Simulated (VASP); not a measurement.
LiTaO3:

```
Li Ta O
1.0
     2.59538    1.49844    4.64008
    -2.59538    1.49844    4.64008
     0.00000   -2.99688    4.64008
Li Ta O
2 2 6
Cartesian
  0.0000 0.0000 9.9214
  0.0000 0.0000 2.9613
  0.0000 0.0000 13.8468
  0.0000 0.0000 6.8866
  -0.6330 1.4566 8.2451
  1.5780 -0.1801 8.2451
  -0.9450 -1.2765 8.2451
  -1.6504 0.2219 5.9251
  0.6330 -1.5403 5.9251
  1.0174 1.3183 5.9251
```

Base run:

| Property | Result |
| --- | --- |
| Program | VASP 6.6.1 |
| Functional | PBE |
| Potentials or basis | VASP PAW PBE potentials, release 64 (Li_sv, Ta_pv, O) |
| Cutoff | 750 eV |
| k mesh | 6 × 6 × 6 |
| Occupations | gaussian, width 0.02 eV |
| Spin | no spin polarisation |

Its results: band gap on the k mesh 3.76 eV (least direct gap 3.78 eV); pressure 0.5 GPa; largest force 0.086 eV/Å.

The run is repeated on the same cell with these changes: functional from PBE to RPBE. What comes out?

Band gap on the k mesh 3.81 eV (least direct gap 3.82 eV); pressure 4.4 GPa; largest force 0.119 eV/Å.

RPBE binds less tightly than PBE, so the same cell stands under more pressure.

Caveats: spin-orbit coupling is left out, which moves the levels of the heavy elements; the cell stands under pressure (at least some runs); the PAW data sets were made with another functional, which shifts forces and pressure a little (at least some runs).

A k mesh can miss the band edges.

Wall time of the runs with 10 atoms in the input: RPBE single point, 9.2 min; PBE single point, 9.5 min. They ran on one MPI rank of virtual AMD Turin. Launch command: `mpirun -np 1 vasp_std > vasp.out`. Each time covers all that its run computed. The hosts were shared, so the times are rough.
